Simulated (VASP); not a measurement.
# TiO2 (I4_1/amd) in VASP: a series of runs

TiO2 is run at these levels: LDA; tasks: electric field gradients.

All numbers are computed with VASP 6.6.1; they aren't measurements. Logs are shortened: lines on timing, memory, paths and dates and some standing lists are left out, and cuts for length are marked.

### 1 The cell of the first run

The structure is tetragonal, space group I4_1/amd (No. 141). The conventional cell has a = 3.899 Å, b = 3.899 Å, c = 9.514 Å, α = 90.00°, β = 90.00°, γ = 90.00°. Within 2.6 Å of Ti (site symmetry -4m2) lie 6 O at 1.97 to 1.99 Å. O (site symmetry 2mm) has 3 Ti at 1.97 to 1.99 Å and 2 O at 2.49 Å within 2.6 Å.

### 2 Electric field gradients, LDA (equal xx and yy strain of +3 %)

The input, INCAR:

```
ALGO     = Normal         # electronic algorithm
EDIFF    = 1E-8           # SCF threshold, eV
ENCUT    = 520            # plane-wave cutoff, eV
GGA_COMPAT= False        
ISIF     = 2              # what is computed and relaxed
ISMEAR   = -1             # smearing method
LASPH    = True           # aspherical terms in the spheres
LCHARG   = False          # write CHGCAR
LEFG     = True         
LREAL    = False          # projectors in reciprocal space
LWAVE    = False          # write WAVECAR
NBANDS   = 33             # bands
NELM     = 120            # most SCF steps
PREC     = Accurate       # precision mode
SIGMA    = 0.08           # smearing width, eV
```

The input, KPOINTS:

```
k-points
0
Gamma
  13 13 13
```

The input, POSCAR:

```
TiO2
1.0
   -1.9492750000      1.9492750000      4.7570000000
    1.9492750000     -1.9492750000      4.7570000000
    1.9492750000      1.9492750000     -4.7570000000
Ti O
2 4
Direct
    0.0000000000      0.0000000000      0.0000000000
    0.7500000000      0.2500000000      0.5000000000
    0.2066000000      0.2066000000      0.0000000000
    0.9566000000      0.4566000000      0.5000000000
    0.5434000000      0.0434000000      0.5000000000
    0.7934000000      0.7934000000      0.0000000000
```

Potentials or basis: VASP PAW LDA potentials, release 64 (Ti_sv, O).

The run is started by

```bash
cat potpaw_LDA.64/Ti_sv/POTCAR potpaw_LDA.64/O/POTCAR > POTCAR
mpirun -np 1 vasp_std > vasp.out
```

OUTCAR:

```text
EDIFF = 1E-8
   ENCUT = 520
   ISIF = 2
   ISMEAR = -1
   LASPH = True
   LREAL = False
   NELM = 120
   PREC = Accurate

 ion  position               nearest neighbor table
   1  0.000  0.000  0.000-   3 1.97   6 1.97   4 1.99   5 1.99   5 1.99   4 1.99
   2  0.750  0.250  0.500-   4 1.97   5 1.97   3 1.99   6 1.99   6 1.99   3 1.99
   3  0.207  0.207  0.000-   1 1.97   2 1.99   2 1.99
   4  0.957  0.457  0.500-   2 1.97   1 1.99   1 1.99
   5  0.543  0.043  0.500-   2 1.97   1 1.99   1 1.99
   6  0.793  0.793  0.000-   1 1.97   2 1.99   2 1.99

  LATTYP: Found a body centered tetragonal cell.
 ALAT       =     3.8985500000
 C/A-ratio  =     2.4403945056

  Lattice vectors:

 A1 = (  -1.9492750000,   1.9492750000,   4.7570000000)
 A2 = (   1.9492750000,  -1.9492750000,   4.7570000000)
 A3 = (   1.9492750000,   1.9492750000,  -4.7570000000)

Analysis of symmetry for initial positions (statically):
=====================================================================
 Subroutine PRICEL returns:
 Original cell was already a primitive cell.

 Routine SETGRP: Setting up the symmetry group for a
 body centered tetragonal supercell.

 Subroutine GETGRP returns: Found 16 space group operations
 (whereof  8 operations were pure point group operations)
 out of a pool of 16 trial point group operations.

The static configuration has the point symmetry D_2d.
 The point group associated with its full space group is D_4h.

Analysis of symmetry for dynamics (positions and initial velocities):
=====================================================================
 Subroutine PRICEL returns:
 Original cell was already a primitive cell.

 Routine SETGRP: Setting up the symmetry group for a
 body centered tetragonal supercell.

 Subroutine GETGRP returns: Found 16 space group operations
 (whereof  8 operations were pure point group operations)
 out of a pool of 16 trial point group operations.

The dynamic configuration has the point symmetry D_2d.
 The point group associated with its full space group is D_4h.

 Subroutine INISYM returns: Found 16 space group operations
 (whereof  8 operations are pure point group operations),
 and found     1 'primitive' translations

----------------------------------------------------------------------------------------

                                     Primitive cell

  volume of cell :      72.3002

  direct lattice vectors                    reciprocal lattice vectors
    -1.949275000  1.949275000  4.757000000     0.000000000  0.256505624  0.105108262
     1.949275000 -1.949275000  4.757000000     0.256505624  0.000000000  0.105108262
     1.949275000  1.949275000 -4.757000000     0.256505624  0.256505624  0.000000000

  length of vectors
     5.498035563  5.498035563  5.498035563     0.277205486  0.277205486  0.362753732

  position of ions in fractional coordinates (direct lattice)
     0.000000000  0.000000000  0.000000000
     0.750000000  0.250000000  0.500000000
     0.206600000  0.206600000  0.000000000
     0.956600000  0.456600000  0.500000000
     0.543400000  0.043400000  0.500000000
     0.793400000  0.793400000  0.000000000

  ion indices of the primitive-cell ions
   primitive index   ion index
                 1           1
                 2           2
                 3           3
                 4           4
                 5           5
                 6           6

----------------------------------------------------------------------------------------

 KPOINTS: k-points

Automatic generation of k-mesh.
 Grid dimensions read from file:
 generate k-points for:   13   13   13

 Generating k-lattice:

  Cartesian coordinates                     Fractional coordinates (reciprocal lattice)
[... 54 lines left out ...]
   ISPIN  =      1    spin polarized calculation?
   LNONCOLLINEAR =      F non collinear calculations
   LSORBIT =      F    spin-orbit coupling
   LASPH  =      T    aspherical Exc in radial PAW
   ENCUT  =  520.0 eV  38.22 Ry    6.18 a.u.  10.22 10.22 10.22*2*pi/ulx,y,z
   NELM   =    120;   NELMIN=  2; NELMDL= -5     # of ELM steps
   EDIFF  = 0.1E-07   stopping-criterion for ELM
   LREAL  =      F    real-space projection
   EDIFFG = 0.1E-06   stopping-criterion for IOM
   NSW    =      0    number of steps for IOM
   IBRION =     -1    ionic relax: 0-MD 1-quasi-New 2-CG
   NFREE  =      0    steps in history (QN), initial steepest desc. (CG)
   ISIF   =      2    stress and relaxation
   ISYM   =      2    0-nonsym 1-usesym 2-fastsym
   POTIM  = 0.5000    time-step for ionic-motion
   TEBEG  =    0.0;   TEEND  =   0.0 temperature during run
   PSTRESS=    0.0 pullay stress
   NELECT =      48.0000    total number of electrons
   NUPDOWN=      -1.0000    fix difference up-down
   EMIN   =  10.00;   EMAX   =-10.00  energy-range for DOS
   EFERMI =   0.00;   METHOD = LEGACY
   ISMEAR =    -1;   SIGMA  =   0.08  broadening in eV -4-tet -1-fermi 0-gaus
   EFERMI_NEDOS =   21; number of points for ismear=-14 and -15
   IALGO  =     38    algorithm
   IMIX   =      4    mixing-type and parameters
     AMIX     =   0.40;   BMIX     =  1.00
     AMIX_MAG =   1.60;   BMIX_MAG =  1.00
  volume/ion in A,a.u.               =      12.05        81.32
  Fermi-wavevector in a.u.,A,eV,Ry     =   1.428155  2.698822 27.750820  2.039628
  Thomas-Fermi vector in A             =   2.548248
   LORBIT       =      0    0 simple, 1 ext, 2 COOP (PROOUT), +10 PAW based schemes
   GGA     = CA    functional components
   LHFCALC =     F    Hartree Fock is set to
   AEXX    =    0.0000 exact exchange contribution
   IVDW    =     0    specifies the selected vdW correction
   LEPSILON=     F    determine dielectric tensor
   LRPA    =     F    only Hartree local field effects (RPA)
 non-spin polarized calculation
  energy-cutoff  :      520.00
  volume of cell :       72.30
 maximum number of plane-waves:      1970
 NGX is ok and might be reduce to    42

 number of electron      48.0000009 magnetization

 Free energy of the ion-electron system (eV)
  ---------------------------------------------------
  ext. energy  EPLUGINS =         0.00000000
  ---------------------------------------------------
  free energy    TOTEN  =       -58.49305088 eV

  energy without entropy =      -58.49305032  energy(sigma->0) =      -58.49305060

 E-fermi :   3.5287     XC(G=0): -11.0335

 val. band max:        2.4749016623   @ k =  -0.4615   0.4615   0.0000
 cond. band min:       4.3791793484   @ k =   0.0000   0.0000   0.0000
 fundamental gap:      1.9042776861
 Fermi energy:         3.5287419726

 k-point     1 :       0.0000    0.0000    0.0000
  band No.  band energies     occupation
      1     -53.3258      2.00000
      2     -53.2707      2.00000
      3     -30.1501      2.00000
      4     -29.9242      2.00000
      5     -29.9242      2.00000
      6     -29.8551      2.00000
[... 853 lines left out ...]
     32       8.5438      0.00000
     33       8.8679      0.00000

 [... further k-points ...]

------------------------ aborting loop because EDIFF is reached ----------------------------------------

  FORCE on cell =-STRESS in cart. coord.  units (eV):
  Direction    XX          YY          ZZ          XY          YZ          ZX
  --------------------------------------------------------------------------------------
  -------------------------------------------------------------------------------------
  Total       -8.0474858     -8.0474858     -4.5078052      0.0000000     -0.0000000      0.0000000
  in kB     -178.3328847   -178.3328847    -99.8932997      0.0000000     -0.0000000      0.0000000
  external PRESSURE =    -152.1863563 kB  Pullay stress =       0.0000000 kB

 VOLUME and BASIS-vectors are now :
 -----------------------------------------------------------------------------
  energy-cutoff  :      520.00
  volume of cell :       72.30
      direct lattice vectors                 reciprocal lattice vectors
    -1.949275000  1.949275000  4.757000000     0.000000000  0.256505624  0.105108262
     1.949275000 -1.949275000  4.757000000     0.256505624  0.000000000  0.105108262
     1.949275000  1.949275000 -4.757000000     0.256505624  0.256505624  0.000000000

 POSITION                                       TOTAL-FORCE (eV/Angst)
 -----------------------------------------------------------------------------------
      0.00000      0.00000      0.00000         0.000000      0.000000     -0.000000
      0.00000      1.94928      2.37850         0.000000      0.000000     -0.000000
      0.00000      0.00000      1.96559         0.000000     -0.000000      0.075030
      0.00000      1.94928      4.34409        -0.000000      0.000000      0.075030
      0.00000      1.94928      0.41291        -0.000000      0.000000     -0.075030
      0.00000      0.00000      7.54841         0.000000     -0.000000     -0.075030
 -----------------------------------------------------------------------------------
    total drift:                               -0.000000     -0.000000     -0.000000

  FREE ENERGIE OF THE ION-ELECTRON SYSTEM (eV)
  ---------------------------------------------------
  free  energy   TOTEN  =       -58.4930508806 eV

  energy  without entropy=      -58.4930503193  energy(sigma->0) =      -58.49305060

 Electric field gradients (V/A^2)
---------------------------------------------------------------------
 ion       V_xx      V_yy      V_zz      V_xy      V_xz      V_yz
---------------------------------------------------------------------
   1      14.644    14.644   -29.288    -0.000     0.000     0.000
   2      14.644    14.644   -29.288    -0.000     0.000     0.000
   3      -4.247    19.119   -14.872    -0.000    -0.001    -0.001
   4      19.119    -4.247   -14.872    -0.000    -0.001    -0.001
   5      -4.247    19.119   -14.872    -0.000    -0.001    -0.001
   6      19.119    -4.247   -14.872    -0.000    -0.001    -0.001
---------------------------------------------------------------------

 Electric field gradients after diagonalization (V/A^2)
 (convention: |V_zz| > |V_xx| > |V_yy|)
----------------------------------------------------------------------
 ion       V_xx      V_yy      V_zz     asymmetry (V_yy - V_xx)/ V_zz
----------------------------------------------------------------------
   1      14.644    14.643   -29.288       0.000
   2      14.644    14.643   -29.288       0.000
   3     -14.872    -4.247    19.119       0.556
   4     -14.872    -4.247    19.119       0.556
   5     -14.872    -4.247    19.119       0.556
   6     -14.872    -4.247    19.119       0.556
----------------------------------------------------------------------

           NMR quadrupolar parameters

 Cq : quadrupolar parameter    Cq=e*Q*V_zz/h
 eta: asymmetry parameters     (V_yy - V_xx)/ V_zz
 Q  : nuclear electric quadrupole moment in mb (millibarn)
----------------------------------------------------------------------
 ion       Cq(MHz)       eta       Q (mb)
----------------------------------------------------------------------
   1      -0.071       0.000       1.000
   2      -0.071       0.000       1.000
   3       0.046       0.556       1.000
   4       0.046       0.556       1.000
   5       0.046       0.556       1.000
   6       0.046       0.556       1.000
----------------------------------------------------------------------
```

Wall time 19 min (1 thread of Intel Xeon 8259CL, shared host); peak memory 0.48 GiB.

Results:

| Item | Value |
| --- | --- |
| Free energy | -58.4931 eV |
| Pressure | -15.2 GPa |
| Largest force | 0.075 eV/Å |
| Band gap on the k mesh | 1.90 eV (least direct gap 2.19 eV) |
| Largest electric field gradient by atom | Ti -29.3; O +19.1 V/Å² |

Forces on the atoms (eV/Å):
```
Ti   0.000  0.000  0.000
Ti   0.000  0.000  0.000
O    0.000  0.000  0.075
O    0.000  0.000  0.075
O    0.000  0.000 -0.075
O    0.000  0.000 -0.075
```

Levels at points of the mesh, in eV from the valence-band top:
| k point | band 20 | band 21 | band 22 | band 23 | band 24 | band 25 | band 26 | band 27 | band 28 | band 29 |
| --- | --- | --- | --- | --- | --- | --- | --- | --- | --- | --- |
| (0.00, 0.00, 0.00) | -0.64 | -0.64 | -0.64 | -0.38 | -0.38 | 1.90 | 2.67 | 3.72 | 3.72 | 3.76 |

Electric field gradients, principal values (V/Å²):
```csv
atom,least,middle,greatest (by size)
1 Ti,14.643,14.644,-29.288
2 Ti,14.643,14.644,-29.288
3 O,-4.247,-14.872,19.119
4 O,-4.247,-14.872,19.119
5 O,-4.247,-14.872,19.119
6 O,-4.247,-14.872,19.119
```

Caveat: the cell differs from its parent crystal (equal xx and yy strain of +3 %); the stress differs along the axes, from -18 to -10 GPa; without QUAD_EFG the Cq values of the log hold for a quadrupole moment of 1 mb, not for the nuclei. A k mesh can miss the band edges.

(Continued in part 2 of 3.)
